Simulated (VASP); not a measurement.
A run of VASP 6.6.1 is set up as follows.

The input INCAR:

```
  ALGO = Normal
  EDIFF = 1E-7
  ENCUT = 520
  GGA = PS
  ISIF = 2
  ISMEAR = 0
  LASPH = True
  LCHARG = False
  LREAL = False
  LWAVE = False
  NBANDS = 26
  NELM = 100
  PREC = Accurate
  SIGMA = 0.15
```

The input KPOINTS:

```
k-points
0
Gamma
  12 12 8
```

The input POSCAR:

```
HgTe
1.0
    3.1495226473     -3.1501420463      0.0000000000
    3.1495226473      3.1501420463      0.0000000000
    0.0000000000      0.0000000000      6.0086701413
Hg Te
2 2
Direct
    0.2498182349      0.7501817651      0.7500000000
    0.7501817651      0.2498182349      0.2500000000
    0.7498667075      0.2501332925      0.7500000000
    0.2501332925      0.7498667075      0.2500000000
```

Potentials or basis: VASP PAW PBE potentials, release 64 (Hg, Te).

Run with:

```console
$ cat potpaw_PBE.64/Hg/POTCAR potpaw_PBE.64/Te/POTCAR > POTCAR
$ mpirun -np 1 vasp_std > vasp.out
```

Predict the pressure.

-4.0 GPa.

Estimate the band gap on the k mesh.

zero (bands 18 and 19 overlap by 2.15 eV).

Stress tensor (GPa, compression positive):
```
-4.50  0.00  0.00
 0.00 -4.50  0.00
 0.00  0.00 -3.09
```

Caveat: the cell differs from its parent crystal (strain +0.050 along x and y, +0.000 along z); the cell stands under tension; the PAW data sets were made with another functional, which shifts forces and pressure a little; spin-orbit coupling is left out, which moves the levels of the heavy elements.

Cost: the PBEsol single point behind this (4 atoms in its input) took 3.3 min (wall time) on one MPI rank of Intel Xeon 6975P-C (Granite Rapids). The host was shared with other jobs.
